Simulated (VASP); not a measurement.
# MgSe (P6_3mc) in VASP: settings compared, part 2 of 2

VASP 6.6.1. Earlier steps stand in the parts before.

## Step 3: Single point, PBE (epitaxial xy strain -3.1%)

Contents of INCAR:

```
PREC = Accurate ; ENCUT = 600
EDIFF = 1E-6 ; ISMEAR = -1
SIGMA = 0.02 ; LREAL = F
LASPH = T ; NELM = 120
ALGO = Normal ; ISIF = 2
LWAVE = F ; LCHARG = F
GGA = PE ; NBANDS = 16
GGA_COMPAT = F
```

Contents of KPOINTS:

```
Automatic mesh
0
Gamma
  12 12 4
```

Contents of POSCAR:

```
MgSe
1.0
    4.0935888152      0.0000000000      0.0000000000
   -2.0467944076      3.5451519066      0.0000000000
    0.0000000000      0.0000000000      6.9931575945
Mg Se
2 2
Direct
    0.3333333333      0.6666666667      0.0039057845
    0.6666666667      0.3333333333      0.5039057845
    0.3333333333      0.6666666667      0.3710942155
    0.6666666667      0.3333333333      0.8710942155
```

Potentials or basis: VASP PAW PBE potentials, release 64 (Mg, Se).

Launch:

```sh
$ cat potpaw_PBE.64/Mg/POTCAR potpaw_PBE.64/Se/POTCAR > POTCAR
$ mpirun -np 1 vasp_std > vasp.out
```

OUTCAR:

```text
PREC = Accurate
   ENCUT = 600
   EDIFF = 1E-6
   ISMEAR = -1
   LREAL = F
   LASPH = T
   NELM = 120
   ISIF = 2
   GGA = PE

 ion  position               nearest neighbor table
   1  0.333  0.667  0.004-   4 2.54   4 2.54   4 2.54   3 2.57
   2  0.667  0.333  0.504-   3 2.54   3 2.54   3 2.54   4 2.57
   3  0.333  0.667  0.371-   2 2.54   2 2.54   2 2.54   1 2.57
   4  0.667  0.333  0.871-   1 2.54   1 2.54   1 2.54   2 2.57

  LATTYP: Found a hexagonal cell.
 ALAT       =     4.0935888152
 C/A-ratio  =     1.7083194991

  Lattice vectors:

 A1 = (   4.0935888152,   0.0000000000,   0.0000000000)
 A2 = (  -2.0467944076,   3.5451519066,   0.0000000000)
 A3 = (   0.0000000000,   0.0000000000,   6.9931575945)

Analysis of symmetry for initial positions (statically):
=====================================================================
 Subroutine PRICEL returns:
 Original cell was already a primitive cell.

 Routine SETGRP: Setting up the symmetry group for a
 hexagonal supercell.

 Subroutine GETGRP returns: Found 12 space group operations
 (whereof  6 operations were pure point group operations)
 out of a pool of 24 trial point group operations.

The static configuration has the point symmetry C_3v.
 The point group associated with its full space group is C_6v.

Analysis of symmetry for dynamics (positions and initial velocities):
=====================================================================
 Subroutine PRICEL returns:
 Original cell was already a primitive cell.

 Routine SETGRP: Setting up the symmetry group for a
 hexagonal supercell.

 Subroutine GETGRP returns: Found 12 space group operations
 (whereof  6 operations were pure point group operations)
 out of a pool of 24 trial point group operations.

The dynamic configuration has the point symmetry C_3v.
 The point group associated with its full space group is C_6v.

 Subroutine INISYM returns: Found 12 space group operations
[... 122 lines left out ...]
  volume/ion in A,a.u.               =      25.37       171.22
  Fermi-wavevector in a.u.,A,eV,Ry     =   0.884390  1.671256 10.641748  0.782146
  Thomas-Fermi vector in A             =   2.005284
   LORBIT       =      0    0 simple, 1 ext, 2 COOP (PROOUT), +10 PAW based schemes
   GGA     = PE    functional components
   LHFCALC =     F    Hartree Fock is set to
   AEXX    =    0.0000 exact exchange contribution
   IVDW    =     0    specifies the selected vdW correction
   LEPSILON=     F    determine dielectric tensor
   LRPA    =     F    only Hartree local field effects (RPA)
 non-spin polarized calculation
  energy-cutoff  :      600.00
  volume of cell :      101.49
 maximum number of plane-waves:      3417
 NGX is ok and might be reduce to    36
   NGX = 17   NGY = 17   NGZ = 27

 number of electron      16.0000001 magnetization

 Free energy of the ion-electron system (eV)
  ---------------------------------------------------
  ext. energy  EPLUGINS =         0.00000000
  ---------------------------------------------------
  free energy    TOTEN  =       -14.97562596 eV

  energy without entropy =      -14.97562596  energy(sigma->0) =      -14.97562596

 E-fermi :   1.4319     XC(G=0):  -8.3143

 val. band max:        1.0096542904   @ k =   0.0000   0.0000   0.0000
 cond. band min:       3.6981634209   @ k =   0.0000   0.0000   0.0000
 fundamental gap:      2.6885091305
 Fermi energy:         1.4318649028

 k-point     1 :       0.0000    0.0000    0.0000
  band No.  band energies     occupation
      1     -10.8349      2.00000
      2     -10.2857      2.00000
      3      -2.5391      2.00000
      4       0.6430      2.00000
      5       0.6430      2.00000
      6       0.6996      2.00000
[... 433 lines left out ...]
      3      -1.9741      2.00000
      4      -1.5470      2.00000
      5      -0.9115      2.00000
      6       0.1057      2.00000
[... 8 lines left out ...]
     15       9.5692      0.00000
     16      10.6583      0.00000

 [... further k-points ...]

------------------------ aborting loop because EDIFF is reached ----------------------------------------

  FORCE on cell =-STRESS in cart. coord.  units (eV):
  Direction    XX          YY          ZZ          XY          YZ          ZX
  --------------------------------------------------------------------------------------
  -------------------------------------------------------------------------------------
  Total        2.4233390      2.4233390      0.7741324      0.0000000     -0.0000000     -0.0000000
  in kB       38.2571285     38.2571285     12.2211885      0.0000000     -0.0000000     -0.0000000
  external PRESSURE =      29.5784818 kB  Pullay stress =       0.0000000 kB

 VOLUME and BASIS-vectors are now :
 -----------------------------------------------------------------------------
  energy-cutoff  :      600.00
  volume of cell :      101.49
      direct lattice vectors                 reciprocal lattice vectors
     4.093588815  0.000000000  0.000000000     0.244284427  0.141037680  0.000000000
    -2.046794408  3.545151907  0.000000000     0.000000000  0.282075360  0.000000000
     0.000000000  0.000000000  6.993157595     0.000000000  0.000000000  0.142996920

 POSITION                                       TOTAL-FORCE (eV/Angst)
 -----------------------------------------------------------------------------------
     -0.00000      2.36343      0.02731         0.000000     -0.000000      0.011646
      2.04679      1.18172      3.52389        -0.000000      0.000000      0.011646
     -0.00000      2.36343      2.59512        -0.000000     -0.000000     -0.011646
      2.04679      1.18172      6.09170         0.000000      0.000000     -0.011646
 -----------------------------------------------------------------------------------
    total drift:                               -0.000000      0.000000     -0.000115

  FREE ENERGIE OF THE ION-ELECTRON SYSTEM (eV)
  ---------------------------------------------------
  free  energy   TOTEN  =       -14.9756259627 eV

  energy  without entropy=      -14.9756259627  energy(sigma->0) =      -14.97562596
```

stdout:

```text
POSCAR found type information on POSCAR MgSe
 POSCAR found :  2 types and       4 ions
 scaLAPACK will be used
 LDA part: xc-table for (Slater+PW92), standard interpolation
 POSCAR, INCAR and KPOINTS ok, starting setup
 FFT: planning ... GRIDC
 FFT: planning ... GRID_SOFT
 FFT: planning ... GRID
 WAVECAR not read
 entering main loop
```

Wall time 38 s (1 thread of Intel Xeon 6975P-C (Granite Rapids), shared host); peak memory 0.31 GiB.

Results:

- Free energy: -14.9756 eV
- Pressure: 3.0 GPa
- Largest force: 0.012 eV/Å
- Band gap on the k mesh: 2.69 eV

Forces in eV/Å, atoms in the order of the input:
```
Mg   0.000  0.000  0.012
Mg   0.000  0.000  0.012
Se   0.000  0.000 -0.012
Se   0.000  0.000 -0.012
```

Stress tensor (GPa, compression positive):
```
3.83 0.00 0.00
0.00 3.83 0.00
0.00 0.00 1.22
```

Levels at points of the mesh, in eV from the valence-band top:
```
           k point  band 6  band 7  band 8  band 9  band 10  band 11
(0.00, 0.00, 0.00)   -0.31    0.00    0.00    2.69     4.28     6.91
(0.50, 0.00, 0.00)   -1.14   -1.14   -0.46    4.31     4.51     5.02
(0.00, 0.00, 0.50)   -0.19   -0.19   -0.19    4.39     4.39     6.80
(0.50, 0.00, 0.50)   -1.09   -0.84   -0.84    3.91     3.91     5.53
```

Caveat: the cell differs from its parent crystal (epitaxial xy strain -3.1%).

## Step 4: Single point, r2SCAN (uniaxial z strain -5.3%)

Contents of POSCAR:

```
MgSe
1.0
    4.2228067003      0.0000000000      0.0000000000
   -2.1114033501      3.6570578777      0.0000000000
    0.0000000000      0.0000000000      6.4511174862
Mg Se
2 2
Direct
    0.3333333333      0.6666666667     -0.0089251580
    0.6666666667      0.3333333333      0.4910748420
    0.3333333333      0.6666666667      0.3839251580
    0.6666666667      0.3333333333      0.8839251580
```

Contents of INCAR.step1:

```
PREC     = Accurate       # precision mode
ENCUT    = 660            # plane-wave cutoff, eV
ISMEAR   = 0              # smearing method
SIGMA    = 0.01           # smearing width, eV
LREAL    = F              # projectors in reciprocal space
LASPH    = T              # aspherical terms in the spheres
NELM     = 120            # most SCF steps
NBANDS   = 16             # bands
GGA      = PE             # functional
ALGO     = Normal         # electronic algorithm
EDIFF    = 1E-5           # SCF threshold, eV
LWAVE    = T              # write WAVECAR
LCHARG   = F              # write CHGCAR
GGA_COMPAT= F
```

Contents of INCAR.step2:

```
PREC     = Accurate       # precision mode
ENCUT    = 660            # plane-wave cutoff, eV
EDIFF    = 1E-6           # SCF threshold, eV
ISMEAR   = 0              # smearing method
SIGMA    = 0.01           # smearing width, eV
LREAL    = F              # projectors in reciprocal space
LASPH    = T              # aspherical terms in the spheres
NELM     = 120            # most SCF steps
ALGO     = Normal         # electronic algorithm
ISIF     = 2              # what is computed and relaxed
LWAVE    = F              # write WAVECAR
LCHARG   = T              # write CHGCAR
METAGGA  = R2SCAN         # meta-GGA
LMIXTAU  = T            
LELF     = T              # ELF
LVHAR    = T            
NBANDS   = 16             # bands
ISTART   = 1            
GGA_COMPAT= F
```

Contents of KPOINTS:

```
regular mesh
0
Gamma
  12 12 4
```

Launch:

```sh
$ cat potpaw_PBE.64/Mg/POTCAR potpaw_PBE.64/Se/POTCAR > POTCAR
$ cp INCAR.step1 INCAR
$ mpirun -np 1 vasp_std > vasp.out
$ cp INCAR.step2 INCAR
$ mpirun -np 1 vasp_std > vasp.out
```

Run time: 3.2 min. Hardware: 1 thread of Intel Xeon 6975P-C (Granite Rapids), shared host; peak memory 0.35 GiB.

The run converged. Its results:

| Property | Result |
| --- | --- |
| Free energy | -42.7563 eV |
| Pressure | 2.6 GPa |
| Largest force | 0.006 eV/Å |
| Band gap on the k mesh | 3.34 eV |

Forces in eV/Å, atoms in the order of the input:
```
Mg   0.000  0.000  0.006
Mg   0.000  0.000  0.006
Se   0.000  0.000 -0.006
Se   0.000  0.000 -0.006
```

Stress tensor (GPa, compression positive):
```
2.01 0.00 0.00
0.00 2.01 0.00
0.00 0.00 3.74
```

Levels at points of the mesh, in eV from the valence-band top:
| k point | band 4 | band 5 | band 6 | band 7 | band 8 | band 9 | band 10 | band 11 | band 12 | band 13 |
| --- | --- | --- | --- | --- | --- | --- | --- | --- | --- | --- |
| (0.00, 0.00, 0.00) | -1.00 | -1.00 | -0.43 | -0.43 | 0.00 | 3.34 | 4.19 | 7.01 | 7.01 | 8.23 |
| (0.50, 0.00, 0.00) | -2.81 | -2.27 | -1.74 | -1.20 | -0.74 | 4.29 | 5.16 | 5.78 | 7.20 | 8.72 |
| (0.00, 0.00, 0.50) | -2.18 | -0.73 | -0.73 | -0.73 | -0.73 | 4.71 | 4.71 | 7.18 | 7.18 | 7.18 |
| (0.50, 0.00, 0.50) | -3.61 | -1.29 | -1.29 | -0.98 | -0.98 | 4.47 | 4.47 | 6.11 | 6.11 | 9.23 |

Caveat: the cell differs from its parent crystal (uniaxial z strain -5.3%); the PAW data sets were made with another functional, which shifts forces and pressure a little.

## Step 5: Single point, r2SCAN (epitaxial xy strain -3.1%)

Contents of POSCAR:

```
MgSe
1.0
    4.0935888152      0.0000000000      0.0000000000
   -2.0467944076      3.5451519066      0.0000000000
    0.0000000000      0.0000000000      6.9931575945
Mg Se
2 2
Direct
    0.3333333333      0.6666666667      0.0039057845
    0.6666666667      0.3333333333      0.5039057845
    0.3333333333      0.6666666667      0.3710942155
    0.6666666667      0.3333333333      0.8710942155
```

Contents of INCAR.step1:

```
SYSTEM = MgSe
PREC = Accurate
ENCUT = 660
ISMEAR = 0
SIGMA = 0.01
LREAL = .False.
LASPH = .True.
NELM = 120
NBANDS = 16
GGA = PE
ALGO = Normal
EDIFF = 1E-5
LWAVE = .True.
LCHARG = .False.
GGA_COMPAT = .False.
```

Contents of INCAR.step2:

```
SYSTEM = MgSe
PREC = Accurate
ENCUT = 660
EDIFF = 1E-6
ISMEAR = 0
SIGMA = 0.01
LREAL = .False.
LASPH = .True.
NELM = 120
ALGO = Normal
ISIF = 2
LWAVE = .False.
LCHARG = .False.
METAGGA = R2SCAN
LMIXTAU = .True.
NBANDS = 16
ISTART = 1
GGA_COMPAT = .False.
```

Contents of KPOINTS:

```
regular mesh
0
Gamma
  12 12 4
  0 0 0
```

Launch:

```sh
$ cat potpaw_PBE.64/Mg/POTCAR potpaw_PBE.64/Se/POTCAR > POTCAR
$ cp INCAR.step1 INCAR
$ mpirun -np 1 vasp_std > vasp.out
$ cp INCAR.step2 INCAR
$ mpirun -np 1 vasp_std > vasp.out
```

Run time: 3.2 min. Hardware: 1 thread of Intel Xeon 6975P-C (Granite Rapids), shared host; peak memory 0.38 GiB.

It converged, with:

- Free energy: -42.7705 eV
- Pressure: 1.7 GPa
- Band gap on the k mesh: 3.37 eV

Stress tensor (GPa, compression positive):
```
 2.60  0.00  0.00
 0.00  2.60  0.00
 0.00  0.00 -0.22
```

Levels at points of the mesh, in eV from the valence-band top:
| k point | band 4 | band 5 | band 6 | band 7 | band 8 | band 9 | band 10 | band 11 | band 12 | band 13 |
| --- | --- | --- | --- | --- | --- | --- | --- | --- | --- | --- |
| (0.00, 0.00, 0.00) | -0.37 | -0.37 | -0.32 | 0.00 | 0.00 | 3.37 | 4.98 | 7.55 | 7.71 | 7.71 |
| (0.50, 0.00, 0.00) | -2.73 | -2.10 | -1.16 | -1.14 | -0.47 | 4.86 | 4.98 | 5.68 | 7.51 | 8.33 |
| (0.00, 0.00, 0.50) | -2.28 | -0.19 | -0.19 | -0.19 | -0.19 | 5.08 | 5.08 | 7.44 | 7.44 | 7.89 |
| (0.50, 0.00, 0.50) | -3.29 | -1.10 | -1.10 | -0.84 | -0.84 | 4.45 | 4.45 | 6.15 | 6.15 | 9.19 |

Caveat: the cell differs from its parent crystal (epitaxial xy strain -3.1%); the PAW data sets were made with another functional, which shifts forces and pressure a little.

## Step 6: The runs side by side

| level | cell | cutoff (eV) | smearing | gap on the mesh (eV) | pressure (GPa) | largest force (eV/Å) |
| --- | --- | --- | --- | --- | --- | --- |
| PBE | a = 4.223, b = 4.223, c = 6.451 Å, angles 90.0, 90.0, 120.0°, 4 atoms, uniaxial z strain -5.3% | 600 | fermi-dirac 0.02 eV | 2.65 | 3.9 | 0.02 |
| PBE | a = 4.094, b = 4.094, c = 6.993 Å, angles 90.0, 90.0, 120.0°, 4 atoms, epitaxial xy strain -3.1% | 600 | fermi-dirac 0.02 eV | 2.69 | 3.0 | 0.01 |
| r2SCAN | a = 4.223, b = 4.223, c = 6.451 Å, angles 90.0, 90.0, 120.0°, 4 atoms, uniaxial z strain -5.3% | 660 | gaussian 0.01 eV | 3.34 | 2.6 | 0.01 |
| r2SCAN | a = 4.094, b = 4.094, c = 6.993 Å, angles 90.0, 90.0, 120.0°, 4 atoms, epitaxial xy strain -3.1% | 660 | gaussian 0.01 eV | 3.37 | 1.7 | - |

Alike in all rows: task single point; potentials or basis VASP PAW PBE potentials, release 64 (Mg, Se); no spin polarisation; k mesh 12 × 12 × 4.

Caveats: the PAW data sets were made with another functional, which shifts forces and pressure a little (at least some runs); the cell stands under pressure (at least some runs).

Absolute energies hang on the potentials; compare differences alone.
